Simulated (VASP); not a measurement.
# Sc2SiF2 (I4/mmm) in VASP: notebook, part 2 of 3

VASP 6.6.1. Earlier steps stand in the parts before.

## Step 3: Single point, PBE

This run uses another cell than the first one, of 14.41 Å³/atom.

Contents of INCAR:

```
PREC = Accurate ; ENCUT = 600
EDIFF = 1E-6 ; ISMEAR = 0
SIGMA = 0.1 ; LREAL = F
LASPH = T ; NELM = 120
ALGO = Normal ; ISIF = 2
LWAVE = F ; LCHARG = F
GGA = PE ; NBANDS = 28
GGA_COMPAT = F
```

Contents of KPOINTS:

```
Automatic mesh
0
Gamma
  6 6 6
```

Contents of POSCAR:

```
Sc2SiF2
1.0
   -1.7262793092      1.7262793092      6.0445967744
    1.7262793092     -1.7262793092      6.0445967744
    1.7262793092      1.7262793092     -6.0445967744
Sc Si F
2 1 2
Direct
    0.3692420836      0.3692420836      0.0000000000
    0.6307579164      0.6307579164      0.0000000000
    0.0000000000      0.0000000000      0.0000000000
    0.7500000000      0.2500000000      0.5000000000
    0.2500000000      0.7500000000      0.5000000000
```

Potentials or basis: VASP PAW PBE potentials, release 64 (Sc_sv, Si, F).

Command:

```
cat potpaw_PBE.64/Sc_sv/POTCAR potpaw_PBE.64/Si/POTCAR potpaw_PBE.64/F/POTCAR > POTCAR
mpirun -np 1 vasp_std > vasp.out
```

OUTCAR:

```text
PREC = Accurate
   ENCUT = 600
   EDIFF = 1E-6
   ISMEAR = 0
   LREAL = F
   LASPH = T
   NELM = 120
   ISIF = 2
   GGA = PE

 ion  position               nearest neighbor table
   1  0.369  0.369  0.000-   4 2.25   5 2.25   5 2.25   4 2.25   3 2.91   3 2.91   3 2.91   3 2.91
                             2 3.16
   2  0.631  0.631  0.000-   5 2.25   4 2.25   4 2.25   5 2.25   3 2.91   3 2.91   3 2.91   3 2.91
                             1 3.16
   3  0.000  0.000  0.000-   2 2.91   2 2.91   2 2.91   1 2.91   2 2.91   1 2.91   1 2.91   1 2.91

   4  0.750  0.250  0.500-   1 2.25   2 2.25   1 2.25   2 2.25
   5  0.250  0.750  0.500-   1 2.25   2 2.25   1 2.25   2 2.25

  LATTYP: Found a body centered tetragonal cell.
 ALAT       =     3.4525586184
 C/A-ratio  =     3.5015172471

  Lattice vectors:

 A1 = (  -1.7262793092,   1.7262793092,   6.0445967744)
 A2 = (   1.7262793092,  -1.7262793092,   6.0445967744)
 A3 = (   1.7262793092,   1.7262793092,  -6.0445967744)

Analysis of symmetry for initial positions (statically):
=====================================================================
 Subroutine PRICEL returns:
 Original cell was already a primitive cell.

 Routine SETGRP: Setting up the symmetry group for a
 body centered tetragonal supercell.

 Subroutine GETGRP returns: Found 16 space group operations
 (whereof 16 operations were pure point group operations)
 out of a pool of 16 trial point group operations.

The static configuration has the point symmetry D_4h.

Analysis of symmetry for dynamics (positions and initial velocities):
=====================================================================
 Subroutine PRICEL returns:
 Original cell was already a primitive cell.

 Routine SETGRP: Setting up the symmetry group for a
 body centered tetragonal supercell.

 Subroutine GETGRP returns: Found 16 space group operations
 (whereof 16 operations were pure point group operations)
 out of a pool of 16 trial point group operations.

The dynamic configuration has the point symmetry D_4h.

 Subroutine INISYM returns: Found 16 space group operations
 (whereof 16 operations are pure point group operations),
 and found     1 'primitive' translations

----------------------------------------------------------------------------------------

                                     Primitive cell

  volume of cell :      72.0526

  direct lattice vectors                    reciprocal lattice vectors
    -1.726279309  1.726279309  6.044596774     0.000000000  0.289640267  0.082718504
     1.726279309 -1.726279309  6.044596774     0.289640267  0.000000000  0.082718504
     1.726279309  1.726279309 -6.044596774     0.289640267  0.289640267  0.000000000

  length of vectors
     6.518990004  6.518990004  6.518990004     0.301220575  0.301220575  0.409613194

  position of ions in fractional coordinates (direct lattice)
     0.369242084  0.369242084  0.000000000
     0.630757916  0.630757916  0.000000000
     0.000000000  0.000000000  0.000000000
     0.750000000  0.250000000  0.500000000
     0.250000000  0.750000000  0.500000000

  ion indices of the primitive-cell ions
   primitive index   ion index
                 1           1
                 2           2
                 3           3
                 4           4
                 5           5

----------------------------------------------------------------------------------------

 KPOINTS: Automatic mesh

Automatic generation of k-mesh.
 Grid dimensions read from file:
 generate k-points for:    6    6    6

 Generating k-lattice:

  Cartesian coordinates                     Fractional coordinates (reciprocal lattice)
     0.000000000  0.048273378  0.013786417     0.166666667 -0.000000000  0.000000000
     0.048273378  0.000000000  0.013786417    -0.000000000  0.166666667  0.000000000
     0.048273378  0.048273378  0.000000000     0.000000000  0.000000000  0.166666667

  Length of vectors
     0.050203429  0.050203429  0.068268866

  Shift w.r.t. Gamma in fractional coordinates (k-lattice)
     0.000000000  0.000000000  0.000000000

 Subroutine IBZKPT returns following result:
 ===========================================

 Found     30 irreducible k-points:

 Following reciprocal coordinates:
            Coordinates               Weight
  0.000000  0.000000  0.000000      1.000000
  0.166667  0.000000 -0.000000      8.000000
  0.333333  0.000000 -0.000000      8.000000
  0.500000  0.000000 -0.000000      4.000000
  0.166667  0.166667 -0.000000      8.000000
  0.333333  0.166667 -0.000000     16.000000
[... 16 lines left out ...]
 -0.333333 -0.333333  0.166667      8.000000
 -0.166667 -0.333333  0.166667      8.000000
 [... further k-points ...]
   k-points           NKPTS =     30   k-points in BZ     NKDIM =     30   number of bands    NBANDS=     28
   number of dos      NEDOS =    301   number of ions     NIONS =      5
   total plane-waves  NPLWV = 157464
   dimension x,y,z NGX =    54 NGY =   54 NGZ =   54
   dimension x,y,z NGXF=   108 NGYF=  108 NGZF=  108
   ions per type =               2   1   2
   NGX,Y,Z   is equivalent  to a cutoff of  13.77, 13.77, 13.77 a.u.
   NGXF,Y,Z  is equivalent  to a cutoff of  27.54, 27.54, 27.54 a.u.
 SYSTEM =  unknown system
   PREC   = accura    normal or accurate (medium, high low for compatibility)
   ISTART =      0    job   : 0-new  1-cont  2-samecut
   ICHARG =      2    charge: 1-file 2-atom 10-const
   ISPIN  =      1    spin polarized calculation?
   LNONCOLLINEAR =      F non collinear calculations
   LSORBIT =      F    spin-orbit coupling
   LASPH  =      T    aspherical Exc in radial PAW
   ENCUT  =  600.0 eV  44.10 Ry    6.64 a.u.  13.02 13.02 13.02*2*pi/ulx,y,z
   NELM   =    120;   NELMIN=  2; NELMDL= -5     # of ELM steps
   EDIFF  = 0.1E-05   stopping-criterion for ELM
   LREAL  =      F    real-space projection
[... 7 lines left out ...]
   TEBEG  =    0.0;   TEEND  =   0.0 temperature during run
   PSTRESS=    0.0 pullay stress
   NELECT =      40.0000    total number of electrons
   NUPDOWN=      -1.0000    fix difference up-down
   EMIN   =  10.00;   EMAX   =-10.00  energy-range for DOS
   EFERMI =   0.00;   METHOD = LEGACY
   ISMEAR =     0;   SIGMA  =   0.10  broadening in eV -4-tet -1-fermi 0-gaus
   EFERMI_NEDOS =   21; number of points for ismear=-14 and -15
   IALGO  =     38    algorithm
   IMIX   =      4    mixing-type and parameters
     AMIX     =   0.40;   BMIX     =  1.00
     AMIX_MAG =   1.60;   BMIX_MAG =  1.00
  volume/ion in A,a.u.               =      14.41        97.25
  Fermi-wavevector in a.u.,A,eV,Ry     =   1.345483  2.542595 24.630975  1.810326
  Thomas-Fermi vector in A             =   2.473393
   LORBIT       =      0    0 simple, 1 ext, 2 COOP (PROOUT), +10 PAW based schemes
   GGA     = PE    functional components
   LHFCALC =     F    Hartree Fock is set to
   AEXX    =    0.0000 exact exchange contribution
   IVDW    =     0    specifies the selected vdW correction
   LEPSILON=     F    determine dielectric tensor
   LRPA    =     F    only Hartree local field effects (RPA)
 non-spin polarized calculation
 Gauss-broadening in eV      SIGMA  =   0.10
  energy-cutoff  :      600.00
  volume of cell :       72.05
 maximum number of plane-waves:      2438
 NGX is ok and might be reduce to    54

 number of electron      39.9999996 magnetization

 Free energy of the ion-electron system (eV)
  ---------------------------------------------------
  ext. energy  EPLUGINS =         0.00000000
  ---------------------------------------------------
  free energy    TOTEN  =       -32.87569789 eV

  energy without entropy =      -32.85354187  energy(sigma->0) =      -32.86461988

 E-fermi :   6.3300     XC(G=0): -10.7355

 val. band max:        6.3247262114   @ k =   0.5000   0.0000  -0.0000
 cond. band min:       6.3309483686   @ k =  -0.1667   0.5000   0.1667
 fundamental gap:      0.0062221573
 Fermi energy:         6.3299784945

 k-point     1 :       0.0000    0.0000    0.0000
  band No.  band energies     occupation
      1     -44.3314      2.00000
      2     -44.3054      2.00000
      3     -23.4137      2.00000
      4     -22.9035      2.00000
      5     -22.9035      2.00000
      6     -22.8941      2.00000
[... 733 lines left out ...]
     27       8.7588      0.00000
     28       8.8548      0.00000

 [... further k-points ...]

------------------------ aborting loop because EDIFF is reached ----------------------------------------

  FORCE on cell =-STRESS in cart. coord.  units (eV):
  Direction    XX          YY          ZZ          XY          YZ          ZX
  --------------------------------------------------------------------------------------
  -------------------------------------------------------------------------------------
  Total        0.0827193      0.0827193      0.2070104      0.0000000      0.0000000      0.0000000
  in kB        1.8393654      1.8393654      4.6031308      0.0000000      0.0000000      0.0000000
  external PRESSURE =       2.7606205 kB  Pullay stress =       0.0000000 kB

 VOLUME and BASIS-vectors are now :
 -----------------------------------------------------------------------------
  energy-cutoff  :      600.00
  volume of cell :       72.05
      direct lattice vectors                 reciprocal lattice vectors
    -1.726279309  1.726279309  6.044596774     0.000000000  0.289640267  0.082718504
     1.726279309 -1.726279309  6.044596774     0.289640267  0.000000000  0.082718504
     1.726279309  1.726279309 -6.044596774     0.289640267  0.289640267  0.000000000

 POSITION                                       TOTAL-FORCE (eV/Angst)
 -----------------------------------------------------------------------------------
      0.00000      0.00000      4.46384         0.000000      0.000000      0.042614
      0.00000      0.00000      7.62535        -0.000000     -0.000000     -0.042614
      0.00000      0.00000      0.00000         0.000000      0.000000      0.000000
     -0.00000      1.72628      3.02230         0.000000      0.000000      0.000000
      1.72628     -0.00000      3.02230         0.000000      0.000000      0.000000
 -----------------------------------------------------------------------------------
    total drift:                               -0.000000      0.000000     -0.000000

  FREE ENERGIE OF THE ION-ELECTRON SYSTEM (eV)
  ---------------------------------------------------
  free  energy   TOTEN  =       -32.8756978940 eV

  energy  without entropy=      -32.8535418651  energy(sigma->0) =      -32.86461988
```

OSZICAR:

```text
N       E                     dE             d eps       ncg     rms          rms(c)
DAV:   1     0.672450240143E+03    0.67245E+03   -0.20543E+04  1680   0.168E+03
DAV:   2     0.684155867419E+02   -0.60403E+03   -0.59201E+03  1824   0.563E+02
DAV:   3    -0.337384574057E+02   -0.10215E+03   -0.98742E+02  2756   0.218E+02
DAV:   4    -0.383881638839E+02   -0.46497E+01   -0.46312E+01  2624   0.524E+01
DAV:   5    -0.384447055462E+02   -0.56542E-01   -0.56501E-01  2864   0.684E+00    0.137E+01
DAV:   6    -0.328657996864E+02    0.55789E+01   -0.24966E+01  2612   0.413E+01    0.450E+00
DAV:   7    -0.329110388043E+02   -0.45239E-01   -0.14366E+00  2592   0.905E+00    0.283E+00
DAV:   8    -0.328829122492E+02    0.28127E-01   -0.22295E-01  2272   0.325E+00    0.695E-01
DAV:   9    -0.328754731285E+02    0.74391E-02   -0.28474E-02  2704   0.162E+00    0.298E-01
DAV:  10    -0.328758602965E+02   -0.38717E-03   -0.10404E-02  2540   0.718E-01    0.192E-01
DAV:  11    -0.328757461793E+02    0.11412E-03   -0.29744E-03  2652   0.423E-01    0.828E-02
DAV:  12    -0.328757297944E+02    0.16385E-04   -0.59487E-04  2520   0.223E-01    0.409E-02
DAV:  13    -0.328756984925E+02    0.31302E-04   -0.17008E-04  2520   0.123E-01    0.835E-03
DAV:  14    -0.328756978940E+02    0.59846E-06   -0.85274E-06  2308   0.251E-02
   1 F= -.32875698E+02 E0= -.32864620E+02  d E =-.221560E-01
```

It took 6.4 min on 1 thread of Oxide Virtual Turin-like, shared host; peak memory 0.37 GiB.

Results:

```
Free energy            : -32.8757 eV
Pressure               : 0.3 GPa
Largest force          : 0.043 eV/Å
Band gap on the k mesh : zero (bands 20 and 21 overlap by 0.24 eV)
```

Forces in eV/Å, atoms in the order of the input:
```
Sc   0.000  0.000  0.043
Sc   0.000  0.000 -0.043
Si   0.000  0.000  0.000
F    0.000  0.000  0.000
F    0.000  0.000  0.000
```

Stress tensor (GPa, compression positive):
```
0.18 0.00 0.00
0.00 0.18 0.00
0.00 0.00 0.46
```

Caveat: semilocal functionals underestimate gaps, and a narrow one can read as zero.

## Step 4: Relaxation of cell and atoms, PBE

Contents of INCAR:

```
PREC = Accurate
ENCUT = 600
EDIFF = 1E-7
ISMEAR = 0
SIGMA = 0.1
LREAL = F
LASPH = T
NELM = 120
ALGO = Normal
ISIF = 3
LWAVE = F
LCHARG = F
GGA = PE
IBRION = 2
NSW = 90
EDIFFG = -0.04
GGA_COMPAT = F
NELMIN = 4
```

Contents of KPOINTS:

```
regular mesh
0
Gamma
  6 6 6
```

Contents of POSCAR:

```
Sc2SiF2
1.0
   -1.9039104200      1.9039104200      4.9590549600
    1.9039104200     -1.9039104200      4.9590549600
    1.9039104200      1.9039104200     -4.9590549600
Sc Si F
2 1 2
Direct
    0.3750000000      0.3750000000      0.0000000000
    0.6250000000      0.6250000000      0.0000000000
    0.0000000000      0.0000000000      0.0000000000
    0.7500000000      0.2500000000      0.5000000000
    0.2500000000      0.7500000000      0.5000000000
```

Command:

```
cat potpaw_PBE.64/Sc_sv/POTCAR potpaw_PBE.64/Si/POTCAR potpaw_PBE.64/F/POTCAR > POTCAR
mpirun -np 1 vasp_std > vasp.out
```

It took 30 min on 1 thread of Oxide Virtual Turin-like, shared host; peak memory 0.35 GiB.

The run converged. Its results:

```yaml
Free_energy: -32.8600 eV
Relaxed_volume: 14.42 Å³/atom
Relaxed_cell: a = 6.504 Å, b = 6.504 Å, c = 6.504 Å, α = 149.16°, β = 149.16°, γ = 44.17°
Space_group_after_relaxing_to_0.1_Å: I4/mmm (No. 139)
Energy_gained_by_relaxing: 385.7 meV/atom
Ionic_steps: 10
Pressure_after_relaxing: -0.1 GPa
Largest_force_after_relaxing: 0.009 eV/Å
Band_gap_on_the_k_mesh: zero (bands 20 and 21 overlap by 0.24 eV)
```

Forces in eV/Å, atoms in the order of the input:
```
Sc   0.000  0.000 -0.009
Sc   0.000  0.000  0.009
Si   0.000  0.000  0.000
F    0.000  0.000  0.000
F    0.000  0.000  0.000
```

Step by step:
```tsv
step	energy change (eV)	largest force (eV/Å)	pressure (GPa)	volume (Å³)
1	0.0000	3.1014	3.05	71.90
2	-1.3521	1.1814	0.58	74.33
3	-1.3657	1.6229	0.56	74.57
4	-1.7337	1.1350	-2.61	75.53
5	-1.8462	0.4835	-4.90	76.08
6	-1.9088	0.1705	1.96	70.53
7	-1.9238	0.0523	-0.32	72.13
8	-1.9283	0.0438	0.05	72.00
9	-1.9284	0.0419	0.11	71.98
10	-1.9284	0.0093	-0.09	72.10
```

Final structure:
```cif
data_structure
_symmetry_space_group_name_H-M 'P 1'
_symmetry_Int_Tables_number 1
_cell_length_a 6.5041
_cell_length_b 6.5041
_cell_length_c 6.5041
_cell_angle_alpha 149.161
_cell_angle_beta 149.161
_cell_angle_gamma 44.175
_cell_volume 72.10
loop_
_atom_site_label
_atom_site_type_symbol
_atom_site_fract_x
_atom_site_fract_y
_atom_site_fract_z
_atom_site_occupancy
Sc1 Sc 0.36946 0.36946 0.00000 1
Sc2 Sc 0.63054 0.63054 0.00000 1
Si1 Si 0.00000 0.00000 0.00000 1
F1 F 0.75000 0.25000 0.50000 1
F2 F 0.25000 0.75000 0.50000 1
```

Levels at points of the mesh, in eV from the Fermi level:
| k point | band 18 | band 19 | band 20 | band 21 | band 22 | band 23 |
| --- | --- | --- | --- | --- | --- | --- |
| (0.00, 0.00, 0.00) | -2.33 | -0.49 | 0.05 | 0.05 | 0.40 | 0.65 |
| (0.50, 0.00, 0.00) | -4.13 | -1.53 | -0.01 | 0.29 | 0.41 | 0.96 |
| (0.50, 0.50, 0.00) | -3.51 | -3.51 | -2.01 | -0.11 | 1.33 | 1.41 |
| (0.50, 0.50, 0.50) | -3.49 | -0.44 | -0.37 | 0.10 | 0.10 | 1.74 |

Caveat: semilocal functionals underestimate gaps, and a narrow one can read as zero; a cell axis changed by over 15 % at a fixed basis, so the end point is rough.

[end of part 2 of 3]
